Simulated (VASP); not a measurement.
# HgTe (R3m) in VASP: a series of runs

Runs on HgTe. Level: PBEsol. Tasks: single point.

Program: VASP 6.6.1. These are calculated values, not measurements. Logs are shortened: lines on timing, memory, paths and dates and some standing lists are left out, and cuts for length are marked.

### Step 1. The cell of the first run

The structure is trigonal, space group R3m (No. 160). Conventional cell: a = 5.405 Å, b = 5.405 Å, c = 7.944 Å, α = 90.00°, β = 90.00°, γ = 120.00°. Within 2.6 Å of Hg (site symmetry 3m) lie 1 Te at 1.99 Å. Within 2.6 Å of Te (site symmetry 3m) lie 1 Hg at 1.99 Å.

### Step 2. Single point, PBEsol

INCAR reads:

```
  PREC = Accurate
  ENCUT = 520
  EDIFF = 1E-7
  ISMEAR = 0
  SIGMA = 0.15
  LREAL = False
  LASPH = True
  NELM = 80
  ALGO = Normal
  ISIF = 2
  LWAVE = False
  LCHARG = True
  GGA = PS
  LELF = True
  LVHAR = True
  NBANDS = 16
```

KPOINTS reads:

```
regular mesh
0
Gamma
  14 14 14
```

POSCAR reads:

```
HgTe
1.0
   -1.0191684948      2.8027133608      2.8027133608
    2.8027133608     -1.0191684948      2.8027133608
    2.8027133608      2.8027133608     -1.0191684948
Hg Te
1 1
Direct
    0.0000000000      0.0000000000      0.0000000000
    0.7500000000      0.7500000000      0.7500000000
```

Potentials or basis: VASP PAW PBE potentials, release 64 (Hg, Te).

On the command line:

```bash
$ cat potpaw_PBE.64/Hg/POTCAR potpaw_PBE.64/Te/POTCAR > POTCAR
$ mpirun -np 1 vasp_std > vasp.out
```

OUTCAR:

```text
PREC = Accurate
   ENCUT = 520
   EDIFF = 1E-7
   ISMEAR = 0
   LREAL = False
   LASPH = True
   NELM = 80
   ISIF = 2
   GGA = PS

 ion  position               nearest neighbor table
   1  0.000  0.000  0.000-   2 1.99   2 3.19   2 3.19   2 3.19
   2  0.750  0.750  0.750-   1 1.99   1 3.19   1 3.19   1 3.19

  LATTYP: Found a trigonal (rhomboedric) cell.
 ALAT       =     4.0925675054
 COS(alpha) =     0.1279069768

  Lattice vectors:

 A1 = (  -1.0191684948,   2.8027133608,   2.8027133608)
 A2 = (   2.8027133608,  -1.0191684948,   2.8027133608)
 A3 = (   2.8027133608,   2.8027133608,  -1.0191684948)

Analysis of symmetry for initial positions (statically):
=====================================================================
 Subroutine PRICEL returns:
 Original cell was already a primitive cell.

 Routine SETGRP: Setting up the symmetry group for a
 trigonal (rhombohedral) supercell.

 Subroutine GETGRP returns: Found  6 space group operations
 (whereof  6 operations were pure point group operations)
 out of a pool of 12 trial point group operations.

The static configuration has the point symmetry C_3v.

Analysis of symmetry for dynamics (positions and initial velocities):
=====================================================================
 Subroutine PRICEL returns:
 Original cell was already a primitive cell.

 Routine SETGRP: Setting up the symmetry group for a
 trigonal (rhombohedral) supercell.

 Subroutine GETGRP returns: Found  6 space group operations
 (whereof  6 operations were pure point group operations)
 out of a pool of 12 trial point group operations.

The dynamic configuration has the point symmetry C_3v.

 Subroutine INISYM returns: Found  6 space group operations
 (whereof  6 operations are pure point group operations),
 and found     1 'primitive' translations

----------------------------------------------------------------------------------------

                                     Primitive cell

  volume of cell :      66.9905

  direct lattice vectors                    reciprocal lattice vectors
    -1.019168495  2.802713361  2.802713361    -0.101753247  0.159897960  0.159897960
     2.802713361 -1.019168495  2.802713361     0.159897960 -0.101753247  0.159897960
     2.802713361  2.802713361 -1.019168495     0.159897960  0.159897960 -0.101753247

  length of vectors
     4.092567505  4.092567505  4.092567505     0.247968624  0.247968624  0.247968624

  position of ions in fractional coordinates (direct lattice)
     0.000000000  0.000000000  0.000000000
     0.750000000  0.750000000  0.750000000

  ion indices of the primitive-cell ions
   primitive index   ion index
                 1           1
                 2           2

----------------------------------------------------------------------------------------

 KPOINTS: regular mesh

Automatic generation of k-mesh.
 Grid dimensions read from file:
 generate k-points for:   14   14   14

 Generating k-lattice:

  Cartesian coordinates                     Fractional coordinates (reciprocal lattice)
    -0.007268089  0.011421283  0.011421283     0.071428571  0.000000000 -0.000000000
     0.011421283 -0.007268089  0.011421283     0.000000000  0.071428571 -0.000000000
     0.011421283  0.011421283 -0.007268089    -0.000000000 -0.000000000  0.071428571

  Length of vectors
     0.017712045  0.017712045  0.017712045

  Shift w.r.t. Gamma in fractional coordinates (k-lattice)
     0.000000000  0.000000000  0.000000000

 Subroutine IBZKPT returns following result:
 ===========================================

 Found    288 irreducible k-points:

 Following reciprocal coordinates:
            Coordinates               Weight
  0.000000  0.000000  0.000000      1.000000
  0.071429 -0.000000 -0.000000      6.000000
  0.142857 -0.000000 -0.000000      6.000000
  0.214286 -0.000000 -0.000000      6.000000
  0.285714  0.000000  0.000000      6.000000
  0.357143  0.000000  0.000000      6.000000
[... 16 lines left out ...]
  0.214286  0.142857  0.000000     12.000000
  0.285714  0.142857  0.000000     12.000000
 [... further k-points ...]
   k-points           NKPTS =    288   k-points in BZ     NKDIM =    288   number of bands    NBANDS=     16
   number of dos      NEDOS =    301   number of ions     NIONS =      2
   total plane-waves  NPLWV =  27000
   dimension x,y,z NGX =    30 NGY =   30 NGZ =   30
   dimension x,y,z NGXF=    60 NGYF=   60 NGZF=   60
   ions per type =               1   1
   NGX,Y,Z   is equivalent  to a cutoff of  12.19, 12.19, 12.19 a.u.
   NGXF,Y,Z  is equivalent  to a cutoff of  24.37, 24.37, 24.37 a.u.
 SYSTEM =  unknown system
   PREC   = accura    normal or accurate (medium, high low for compatibility)
   ISTART =      0    job   : 0-new  1-cont  2-samecut
   ICHARG =      2    charge: 1-file 2-atom 10-const
   ISPIN  =      1    spin polarized calculation?
   LNONCOLLINEAR =      F non collinear calculations
   LSORBIT =      F    spin-orbit coupling
   LASPH  =      T    aspherical Exc in radial PAW
   ENCUT  =  520.0 eV  38.22 Ry    6.18 a.u.   7.61  7.61  7.61*2*pi/ulx,y,z
   NELM   =     80;   NELMIN=  2; NELMDL= -5     # of ELM steps
   EDIFF  = 0.1E-06   stopping-criterion for ELM
   LREAL  =      F    real-space projection
   EDIFFG = 0.1E-05   stopping-criterion for IOM
   NSW    =      0    number of steps for IOM
   IBRION =     -1    ionic relax: 0-MD 1-quasi-New 2-CG
   NFREE  =      0    steps in history (QN), initial steepest desc. (CG)
   ISIF   =      2    stress and relaxation
   ISYM   =      2    0-nonsym 1-usesym 2-fastsym
   POTIM  = 0.5000    time-step for ionic-motion
   TEBEG  =    0.0;   TEEND  =   0.0 temperature during run
   PSTRESS=    0.0 pullay stress
   NELECT =      18.0000    total number of electrons
   NUPDOWN=      -1.0000    fix difference up-down
   EMIN   =  10.00;   EMAX   =-10.00  energy-range for DOS
   EFERMI =   0.00;   METHOD = LEGACY
   ISMEAR =     0;   SIGMA  =   0.15  broadening in eV -4-tet -1-fermi 0-gaus
   EFERMI_NEDOS =   21; number of points for ismear=-14 and -15
   IALGO  =     38    algorithm
   IMIX   =      4    mixing-type and parameters
     AMIX     =   0.40;   BMIX     =  1.00
     AMIX_MAG =   1.60;   BMIX_MAG =  1.00
  volume/ion in A,a.u.               =      33.50       226.04
  Fermi-wavevector in a.u.,A,eV,Ry     =   1.056399  1.996305 15.183815  1.115979
  Thomas-Fermi vector in A             =   2.191633
   LORBIT       =      0    0 simple, 1 ext, 2 COOP (PROOUT), +10 PAW based schemes
   GGA     = PS    functional components
   LHFCALC =     F    Hartree Fock is set to
   AEXX    =    0.0000 exact exchange contribution
   IVDW    =     0    specifies the selected vdW correction
   LEPSILON=     F    determine dielectric tensor
   LRPA    =     F    only Hartree local field effects (RPA)
 non-spin polarized calculation
 Gauss-broadening in eV      SIGMA  =   0.15
  energy-cutoff  :      520.00
  volume of cell :       66.99
 maximum number of plane-waves:      1822
   NGX = 15   NGY = 15   NGZ = 15

 number of electron      18.0000007 magnetization

 Free energy of the ion-electron system (eV)
  ---------------------------------------------------
  ext. energy  EPLUGINS =         0.00000000
  ---------------------------------------------------
  free energy    TOTEN  =         1.75978843 eV

  energy without entropy =        1.76861346  energy(sigma->0) =        1.76420094

 E-fermi :   3.2862     XC(G=0):  -8.8993

 val. band max:        3.2855438364   @ k =   0.5000  -0.0000  -0.0000
 cond. band min:       3.3083493751   @ k =   0.4286   0.3571   0.3571
 fundamental gap:      0.0228055387
 Fermi energy:         3.2862194133

 k-point     1 :       0.0000    0.0000    0.0000
  band No.  band energies     occupation
      1     -10.5149      2.00000
      2      -5.9331      2.00000
      3      -5.9331      2.00000
      4      -5.6393      2.00000
      5      -4.4675      2.00000
      6      -4.4675      2.00000
[... 8 lines left out ...]
     15      13.4426      0.00000
     16      13.5551      0.00000

 k-point     2 :       0.0714   -0.0000   -0.0000
  band No.  band energies     occupation
      1     -10.5024      2.00000
      2      -5.9330      2.00000
      3      -5.9233      2.00000
      4      -5.6263      2.00000
      5      -4.4692      2.00000
      6      -4.4655      2.00000
[... 8 lines left out ...]
     15      13.1298      0.00000
     16      14.0125      0.00000

 k-point     3 :       0.1429   -0.0000   -0.0000
  band No.  band energies     occupation
      1     -10.4672      2.00000
      2      -5.9327      2.00000
      3      -5.8963      2.00000
      4      -5.5863      2.00000
      5      -4.4737      2.00000
      6      -4.4579      2.00000
[... 8 lines left out ...]
     15      13.0036      0.00000
     16      14.0270      0.00000

 k-point     4 :       0.2143   -0.0000   -0.0000
  band No.  band energies     occupation
      1     -10.4160      2.00000
      2      -5.9324      2.00000
      3      -5.8589      2.00000
      4      -5.5174      2.00000
      5      -4.4799      2.00000
      6      -4.4408      2.00000
[... 8 lines left out ...]
     15      12.9803      0.00000
     16      13.4895      0.00000
[... 324 lines left out ...]
 k-point    22 :       0.1429    0.1429   -0.0000
  band No.  band energies     occupation
      1     -10.4238      2.00000
      2      -5.9142      2.00000
      3      -5.8713      2.00000
      4      -5.5553      2.00000
      5      -4.4787      2.00000
      6      -4.4693      2.00000
[... 8 lines left out ...]
     15      12.7883      0.00000
     16      14.3526      0.00000

 k-point    23 :       0.2143    0.1429    0.0000
  band No.  band energies     occupation
      1     -10.3755      2.00000
      2      -5.9104      2.00000
      3      -5.8362      2.00000
      4      -5.4924      2.00000
      5      -4.4846      2.00000
      6      -4.4612      2.00000
[... 8 lines left out ...]
     15      12.7352      0.00000
     16      13.7713      0.00000

 k-point    24 :       0.2857    0.1429    0.0000
  band No.  band energies     occupation
      1     -10.3210      2.00000
      2      -5.9099      2.00000
      3      -5.7981      2.00000
      4      -5.3986      2.00000
      5      -4.4909      2.00000
      6      -4.4355      2.00000
[... 8 lines left out ...]
     15      12.6441      0.00000
     16      13.3812      0.00000

 [... further k-points ...]
[... 5 lines left out ...]
  --------------------------------------------------------------------------------------
  -------------------------------------------------------------------------------------
  Total       16.1635462     16.1635462     16.1635462     16.5797405     16.5797405     16.5797405
  in kB      386.5753979    386.5753979    386.5753979    396.5293082    396.5293082    396.5293082
  external PRESSURE =     386.5753979 kB  Pullay stress =       0.0000000 kB

 VOLUME and BASIS-vectors are now :
 -----------------------------------------------------------------------------
  energy-cutoff  :      520.00
  volume of cell :       66.99
      direct lattice vectors                 reciprocal lattice vectors
    -1.019168495  2.802713361  2.802713361    -0.101753247  0.159897960  0.159897960
     2.802713361 -1.019168495  2.802713361     0.159897960 -0.101753247  0.159897960
     2.802713361  2.802713361 -1.019168495     0.159897960  0.159897960 -0.101753247

 POSITION                                       TOTAL-FORCE (eV/Angst)
 -----------------------------------------------------------------------------------
      0.00000      0.00000      0.00000        13.522634     13.522634     13.522634
      3.43969      3.43969      3.43969       -13.522634    -13.522634    -13.522634
 -----------------------------------------------------------------------------------
    total drift:                               -0.000181     -0.000181     -0.000181

  FREE ENERGIE OF THE ION-ELECTRON SYSTEM (eV)
  ---------------------------------------------------
  free  energy   TOTEN  =         1.7597884323 eV

  energy  without entropy=        1.7686134562  energy(sigma->0) =        1.76420094
```

Run time: 6.9 min. Hardware: 1 thread of Intel Xeon Platinum 8488C (Sapphire Rapids), shared host; peak memory 0.42 GiB.

What came out:

* Free energy: 1.7598 eV
* Pressure: 38.7 GPa
* Largest force: 23.422 eV/Å
* Band gap on the k mesh: zero (band 9 reaches 3.29 eV, above the bottom of band 10 at 2.76 eV)

Forces in eV/Å, atoms in the order of the input:
```
Hg   13.523  13.523  13.523
Te  -13.523 -13.523 -13.523
```

Caveat: the PAW data sets were made with another functional, which shifts forces and pressure a little; spin-orbit coupling is left out, which moves the levels of the heavy elements.

### Step 3. Single point, PBEsol

INCAR reads:

```
SYSTEM = HgTe
  PREC = Accurate
  ENCUT = 520
  EDIFF = 1E-6
  ISMEAR = 0
  SIGMA = 0.15
  LREAL = .FALSE.
  LASPH = .TRUE.
  NELM = 60
  ALGO = Normal
  ISIF = 2
  LWAVE = .FALSE.
  LCHARG = .FALSE.
  GGA = PS
  NBANDS = 16
```

KPOINTS reads:

```
regular mesh
0
G
  14 14 14
  0 0 0
```

POSCAR reads:

```
HgTe
1.0
   -0.3402943193      3.0626488740      3.0626488740
    3.0626488740     -0.3402943193      3.0626488740
    3.0626488740      3.0626488740     -0.3402943193
Hg Te
1 1
Direct
    0.0000000000      0.0000000000      0.0000000000
    0.7500000000      0.7500000000      0.7500000000
```

Potentials or basis: VASP PAW PBE potentials, release 64 (Hg, Te).

On the command line:

```bash
$ cat potpaw_PBE.64/Hg/POTCAR potpaw_PBE.64/Te/POTCAR > POTCAR
$ mpirun -np 1 vasp_std > vasp.out
```

Wall time 4.4 min (1 thread of Intel Xeon Platinum 8488C (Sapphire Rapids), shared host); peak memory 0.43 GiB.

The run converged. Its results:

```
Free energy   : -3.9897 eV
Pressure      : 4.3 GPa
Largest force : 2.163 eV/Å
```

Forces in eV/Å, atoms in the order of the input:
```
Hg   1.249  1.249  1.249
Te  -1.249 -1.249 -1.249
```

Stress tensor (GPa, compression positive):
```
4.26 6.15 6.15
6.15 4.26 6.15
6.15 6.15 4.26
```

Levels at points of the mesh, in eV from the Fermi level:
```
           k point  band 6  band 7  band 8  band 9  band 10  band 11  band 12  band 13
(0.00, 0.00, 0.00)   -6.97   -1.23   -0.15   -0.15     0.39     3.58     3.58     5.73
(0.50, 0.00, 0.00)   -6.66   -5.56   -0.84   -0.82     0.88     4.57     5.78     6.66
(0.50, 0.50, 0.00)   -6.51   -5.55   -2.81   -1.78     1.46     2.73     7.20     8.49
(0.50, 0.50, 0.50)   -6.75   -5.64   -1.64   -1.64    -0.08     4.41     4.41     6.31
```

Caveat: the PAW data sets were made with another functional, which shifts forces and pressure a little; spin-orbit coupling is left out, which moves the levels of the heavy elements.
